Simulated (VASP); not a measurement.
# BeSi2 (P6_422) in VASP: single point with PBE0

Aim: the single point of BeSi2 with PBE0.

Program: VASP 6.6.1. These are calculated values, not measurements. Logs are shortened: lines on timing, memory, paths and dates and some standing lists are left out, and cuts for length are marked.

## Step 1: The cell of the first run

It takes space group P6_422 (No. 181, hexagonal). Conventional cell: a = 4.284 Å, b = 4.284 Å, c = 6.158 Å, α = 90.00°, β = 90.00°, γ = 120.00°. Be (site symmetry 222) has 10 Si at 2.40 to 2.48 Å and 4 Be at 2.97 Å within 3.2 Å. Si (site symmetry 2) has 9 Si at 2.39 to 2.98 Å and 5 Be at 2.40 to 2.48 Å within 3.2 Å.

## Step 2: Single point, PBE0

POSCAR

```
BeSi2
1.0
    4.2836630000      0.0000000000      0.0000000000
   -2.1418320000      3.7097610000      0.0000000000
    0.0000000000      0.0000000000      6.1575300000
Be Si
3 6
Direct
    0.5000000000      0.5000000000      0.1666700000
    0.0000000000      0.5000000000      0.8333300000
    0.5000000000      0.0000000000      0.5000000000
    0.1655900000      0.3311800000      0.5000000000
    0.8344100000      0.1655900000      0.1666700000
    0.6688200000      0.8344100000      0.8333300000
    0.8344100000      0.6688200000      0.5000000000
    0.1655900000      0.8344100000      0.1666700000
    0.3311800000      0.1655900000      0.8333300000
```

INCAR.step1

```
SYSTEM = BeSi2
ALGO = Normal
EDIFF = 1E-5
ENCUT = 520
GGA = PE
GGA_COMPAT = .False.
ISIF = 2
ISMEAR = -1
LASPH = .True.
LREAL = .False.
LWAVE = .True.
NBANDS = 25
NELM = 120
PREC = Accurate
SIGMA = 0.0135
```

INCAR.step2

```
SYSTEM = BeSi2
AEXX = 0.25
ALGO = Normal
EDIFF = 1E-6
ENCUT = 520
GGA = PE
GGA_COMPAT = .False.
ISIF = 2
ISMEAR = -1
ISTART = 1
LASPH = .True.
LCHARG = .True.
LELF = .True.
LHFCALC = .True.
LREAL = .False.
LVHAR = .True.
LWAVE = .False.
NBANDS = 25
NELM = 120
PREC = Accurate
PRECFOCK = Fast
SIGMA = 0.0135
```

KPOINTS

```
k-points
0
Gamma
  3 3 2
  0 0 0
```

Potentials or basis: VASP PAW PBE potentials, release 64 (Be, Si).

Started as:

```sh
$ cat potpaw_PBE.64/Be/POTCAR potpaw_PBE.64/Si/POTCAR > POTCAR
$ cp INCAR.step1 INCAR
$ mpirun -np 1 vasp_std > vasp.out
$ cp INCAR.step2 INCAR
$ mpirun -np 1 vasp_std > vasp.out
```

OUTCAR:

```text
SYSTEM = BeSi2
   AEXX = 0.25
   EDIFF = 1E-6
   ENCUT = 520
   GGA = PE
   ISIF = 2
   ISMEAR = -1
   ISTART = 1
   LASPH = .True.
   LHFCALC = .True.
   LREAL = .False.
   NELM = 120
   PREC = Accurate
   PRECFOCK = Fast

 ion  position               nearest neighbor table
   1  0.500  0.500  0.167-   4 2.40   7 2.40   6 2.40   9 2.40   8 2.47   5 2.47   8 2.47   5 2.47
                             8 2.48   5 2.48
   2  0.000  0.500  0.833-   4 2.40   7 2.40   5 2.40   8 2.40   9 2.47   6 2.47   9 2.47   6 2.47
                             6 2.48   9 2.48
   3  0.500  0.000  0.500-   5 2.40   8 2.40   6 2.40   9 2.40   4 2.47   7 2.47   7 2.47   4 2.47
                             4 2.48   7 2.48
   4  0.166  0.331  0.500-   5 2.39   9 2.39   1 2.40   2 2.40   7 2.46   3 2.47   3 2.47   3 2.48
                             7 2.48   7 2.48   6 2.96   8 2.96   6 2.98   8 2.98
   5  0.834  0.166  0.167-   4 2.39   6 2.39   3 2.40   2 2.40   8 2.46   1 2.47   1 2.47   1 2.48
                             8 2.48   8 2.48   7 2.96   9 2.96   7 2.98   9 2.98
   6  0.669  0.834  0.833-   7 2.39   5 2.39   3 2.40   1 2.40   9 2.46   2 2.47   2 2.47   2 2.48
                             9 2.48   9 2.48   4 2.96   8 2.96   4 2.98   8 2.98
   7  0.834  0.669  0.500-   8 2.39   6 2.39   1 2.40   2 2.40   4 2.46   3 2.47   3 2.47   3 2.48
                             4 2.48   4 2.48   9 2.96   5 2.96   9 2.98   5 2.98
   8  0.166  0.834  0.167-   7 2.39   9 2.39   3 2.40   2 2.40   5 2.46   1 2.47   1 2.47   1 2.48
                             5 2.48   5 2.48   4 2.96   6 2.96   4 2.98   6 2.98
   9  0.331  0.166  0.833-   4 2.39   8 2.39   3 2.40   1 2.40   6 2.46   2 2.47   2 2.47   2 2.48
                             6 2.48   6 2.48   7 2.96   5 2.96   7 2.98   5 2.98

  LATTYP: Found a hexagonal cell.
 ALAT       =     4.2836630000
 C/A-ratio  =     1.4374450091

  Lattice vectors:

 A1 = (   4.2836630000,   0.0000000000,   0.0000000000)
 A2 = (  -2.1418320000,   3.7097610000,   0.0000000000)
 A3 = (   0.0000000000,   0.0000000000,   6.1575300000)

Analysis of symmetry for initial positions (statically):
=====================================================================
 Subroutine PRICEL returns:
 Original cell was already a primitive cell.

 Routine SETGRP: Setting up the symmetry group for a
 hexagonal supercell.

 Subroutine GETGRP returns: Found  4 space group operations
 (whereof  4 operations were pure point group operations)
 out of a pool of 24 trial point group operations.

The static configuration has the point symmetry D_2 .

Analysis of symmetry for dynamics (positions and initial velocities):
=====================================================================
 Subroutine PRICEL returns:
 Original cell was already a primitive cell.

 Routine SETGRP: Setting up the symmetry group for a
 hexagonal supercell.

 Subroutine GETGRP returns: Found  4 space group operations
 (whereof  4 operations were pure point group operations)
 out of a pool of 24 trial point group operations.

The dynamic configuration has the point symmetry D_2 .

 Subroutine INISYM returns: Found  4 space group operations
 (whereof  4 operations are pure point group operations),
 and found     1 'primitive' translations

----------------------------------------------------------------------------------------

                                     Primitive cell

  volume of cell :      97.8516

  direct lattice vectors                    reciprocal lattice vectors
     4.283663000  0.000000000  0.000000000     0.233445068  0.134779604  0.000000000
    -2.141832000  3.709761000  0.000000000     0.000000000  0.269559144  0.000000000
     0.000000000  0.000000000  6.157530000     0.000000000  0.000000000  0.162402782

  length of vectors
     4.283663000  4.283663268  6.157530000     0.269559161  0.269559144  0.162402782

  position of ions in fractional coordinates (direct lattice)
     0.500000000  0.500000000  0.166670000
     0.000000000  0.500000000  0.833330000
     0.500000000  0.000000000  0.500000000
     0.165590000  0.331180000  0.500000000
     0.834410000  0.165590000  0.166670000
     0.668820000  0.834410000  0.833330000
     0.834410000  0.668820000  0.500000000
     0.165590000  0.834410000  0.166670000
     0.331180000  0.165590000  0.833330000

  ion indices of the primitive-cell ions
   primitive index   ion index
                 1           1
                 2           2
[... 21 lines left out ...]
     0.000000000  0.000000000  0.081201391     0.000000000  0.000000000  0.500000000

  Length of vectors
     0.089853054  0.089853048  0.081201391

  Shift w.r.t. Gamma in fractional coordinates (k-lattice)
     0.000000000  0.000000000  0.000000000

 Subroutine IBZKPT returns following result:
 ===========================================

 Found      8 irreducible k-points:

 Following reciprocal coordinates:
            Coordinates               Weight
  0.000000  0.000000  0.000000      1.000000
  0.333333  0.000000  0.000000      4.000000
  0.000000  0.333333  0.000000      2.000000
  0.333333  0.333333  0.000000      2.000000
  0.000000  0.000000  0.500000      1.000000
  0.333333  0.000000  0.500000      4.000000
  0.000000  0.333333  0.500000      2.000000
  0.333333  0.333333  0.500000      2.000000
   k-points           NKPTS =      8   k-points in BZ     NKDIM =     18   number of bands    NBANDS=     25
   number of dos      NEDOS =    301   number of ions     NIONS =      9
   total plane-waves  NPLWV =  49152
   dimension x,y,z NGX =    32 NGY =   32 NGZ =   48
   dimension x,y,z NGXF=    64 NGYF=   64 NGZF=   96
   ions per type =               3   6
   NGX,Y,Z   is equivalent  to a cutoff of  12.42, 12.42, 12.96 a.u.
   NGXF,Y,Z  is equivalent  to a cutoff of  24.84, 24.84, 25.92 a.u.
 SYSTEM =  BeSi2
   PREC   = accura    normal or accurate (medium, high low for compatibility)
   ISTART =      1    job   : 0-new  1-cont  2-samecut
   ICHARG =      0    charge: 1-file 2-atom 10-const
   ISPIN  =      1    spin polarized calculation?
   LNONCOLLINEAR =      F non collinear calculations
   LSORBIT =      F    spin-orbit coupling
   LASPH  =      T    aspherical Exc in radial PAW
   ENCUT  =  520.0 eV  38.22 Ry    6.18 a.u.   7.96  7.96 11.45*2*pi/ulx,y,z
   NELM   =    120;   NELMIN=  2; NELMDL=  0     # of ELM steps
   EDIFF  = 0.1E-05   stopping-criterion for ELM
   LREAL  =      F    real-space projection
   EDIFFG = 0.1E-04   stopping-criterion for IOM
   NSW    =      0    number of steps for IOM
   IBRION =     -1    ionic relax: 0-MD 1-quasi-New 2-CG
   NFREE  =      0    steps in history (QN), initial steepest desc. (CG)
   ISIF   =      2    stress and relaxation
   ISYM   =      3    0-nonsym 1-usesym 2-fastsym
   POTIM  = 0.5000    time-step for ionic-motion
   TEBEG  =    0.0;   TEEND  =   0.0 temperature during run
   PSTRESS=    0.0 pullay stress
   NELECT =      30.0000    total number of electrons
   NUPDOWN=      -1.0000    fix difference up-down
   EMIN   =  10.00;   EMAX   =-10.00  energy-range for DOS
   EFERMI =   0.00;   METHOD = LEGACY
   ISMEAR =    -1;   SIGMA  =   0.01  broadening in eV -4-tet -1-fermi 0-gaus
   EFERMI_NEDOS =   21; number of points for ismear=-14 and -15
   IALGO  =     38    algorithm
   IMIX   =      1    mixing-type and parameters
     AMIX     =   0.40;   BMIX     =  1.00
     AMIX_MAG =   1.60;   BMIX_MAG =  1.00
  volume/ion in A,a.u.               =      10.87        73.37
  Fermi-wavevector in a.u.,A,eV,Ry     =   1.103890  2.086051 16.579709  1.218574
  Thomas-Fermi vector in A             =   2.240355
   LORBIT       =      0    0 simple, 1 ext, 2 COOP (PROOUT), +10 PAW based schemes
   GGA     = PE    functional components
   LHFCALC =     T    Hartree Fock is set to
   PRECFOCK=fast      Normal, Fast or Accurate (Low or Medium for compatibility)
   ENCUT4O =  -1.0   cutoff for four orbital integrals eV
   NKREDX  =     1    reduce k-point grid by
   NKREDY  =     1    reduce k-point grid by
   NKREDZ  =     1    reduce k-point grid by
   AEXX    =    0.2500 exact exchange contribution
   HFSCREEN=    0.0000 screening length (either q_TF or 0.3 A-1)
   HFSCREENC=   0.0000 screening length for correlation (either q_TF or 0.3 A-1)
   ENCUTFOCK=  -1.0 apply spherical cutoff to Coloumb kernel
   IVDW    =     0    specifies the selected vdW correction
   LEPSILON=     F    determine dielectric tensor
   LRPA    =     F    only Hartree local field effects (RPA)
 non-spin polarized calculation
  energy-cutoff  :      520.00
  volume of cell :       97.85
 maximum number of plane-waves:      2646
 NGX is ok and might be reduce to    32

 number of electron      30.0000000 magnetization

 Free energy of the ion-electron system (eV)
  ---------------------------------------------------
  ext. energy  EPLUGINS =         0.00000000
  ---------------------------------------------------
  free energy    TOTEN  =       -45.65636287 eV

  energy without entropy =      -45.65220398  energy(sigma->0) =      -45.65428343

 E-fermi :  11.1161     XC(G=0):  -9.0476

 val. band max:       10.6965200710   @ k =   0.0000   0.3333   0.5000
 cond. band min:      11.1160935713   @ k =   0.3333   0.0000   0.5000
 fundamental gap:      0.4195735003
 Fermi energy:        11.1160935713

 k-point     1 :       0.0000    0.0000    0.0000
  band No.  band energies     occupation
      1      -6.4805      2.00000
      2      -2.4603      2.00000
      3      -2.4603      2.00000
      4       4.1300      2.00000
      5       4.2245      2.00000
      6       4.2277      2.00000
[... 213 lines left out ...]
     24      18.3454      0.00000
     25      19.6268      0.00000

------------------------ aborting loop because EDIFF is reached ----------------------------------------

  FORCE on cell =-STRESS in cart. coord.  units (eV):
  Direction    XX          YY          ZZ          XY          YZ          ZX
  --------------------------------------------------------------------------------------
  -------------------------------------------------------------------------------------
  Total       19.9643816     20.6119684     -7.3812671     -0.0000028      0.0000000      0.0000000
  in kB      326.8877765    337.4910690   -120.8575371     -0.0000455      0.0000000      0.0000000
  external PRESSURE =     181.1737694 kB  Pullay stress =       0.0000000 kB

 VOLUME and BASIS-vectors are now :
 -----------------------------------------------------------------------------
  energy-cutoff  :      520.00
  volume of cell :       97.85
      direct lattice vectors                 reciprocal lattice vectors
     4.283663000  0.000000000  0.000000000     0.233445068  0.134779604  0.000000000
    -2.141832000  3.709761000  0.000000000     0.000000000  0.269559144  0.000000000
     0.000000000  0.000000000  6.157530000     0.000000000  0.000000000  0.162402782

 POSITION                                       TOTAL-FORCE (eV/Angst)
 -----------------------------------------------------------------------------------
      1.07092      1.85488      1.02628        -0.000000      0.000000      0.015425
     -1.07092      1.85488      5.13125        -0.000000      0.000000     -0.015425
      2.14183      0.00000      3.07877        -0.000000      0.000000     -0.000000
     -0.00000      1.22860      3.07877        -0.000000      0.269745     -0.000000
      3.21967      0.61430      1.02628        -0.197805      0.132902     -0.003332
      1.07783      3.09546      5.13125        -0.197805     -0.132902      0.003332
      2.14183      2.48116      3.07877         0.000000     -0.269745     -0.000000
     -1.07783      3.09546      1.02628         0.197805     -0.132902     -0.003332
      1.06400      0.61430      5.13125         0.197805      0.132902      0.003332
 -----------------------------------------------------------------------------------
    total drift:                               -0.000000     -0.000000      0.000006

  FREE ENERGIE OF THE ION-ELECTRON SYSTEM (eV)
  ---------------------------------------------------
  free  energy   TOTEN  =       -45.6563628676 eV

  energy  without entropy=      -45.6522039845  energy(sigma->0) =      -45.65428343
```

Run time: 4.5 min. Hardware: 1 thread of Intel Xeon 8481C, shared host; peak memory 0.22 GiB.

Results:

- Free energy: -45.6564 eV
- Pressure: 18.1 GPa
- Largest force: 0.270 eV/Å
- Band gap on the k mesh: zero (bands 15 and 16 overlap by 4.89 eV)

Forces on the atoms (eV/Å):
```
Be   0.000  0.000  0.015
Be   0.000  0.000 -0.015
Be   0.000  0.000  0.000
Si   0.000  0.270  0.000
Si  -0.198  0.133 -0.003
Si  -0.198 -0.133  0.003
Si   0.000 -0.270  0.000
Si   0.198 -0.133 -0.003
Si   0.198  0.133  0.003
```

Stress tensor (GPa, compression positive):
```
 32.69   0.00   0.00
  0.00  33.75   0.00
  0.00   0.00 -12.09
```

Levels at points of the mesh, in eV from the Fermi level:
| k point | band 11 | band 12 | band 13 | band 14 | band 15 | band 16 | band 17 | band 18 | band 19 | band 20 |
| --- | --- | --- | --- | --- | --- | --- | --- | --- | --- | --- |
| (0.00, 0.00, 0.00) | -3.78 | -3.57 | -3.56 | -2.93 | -2.93 | -1.58 | -1.57 | -1.04 | -1.04 | -0.50 |
| (0.00, 0.00, 0.50) | -5.58 | -4.77 | -4.77 | -4.56 | -4.56 | -2.68 | 2.72 | 2.73 | 2.94 | 2.94 |

Caveat: the k points lie up to 0.56 Å⁻¹ apart, too coarse for converged energies and pressures of a metal; the PAW data sets were made with another functional, which shifts forces and pressure a little.

The gap in the log of VASP goes by the Fermi energy; the results here count the filled bands.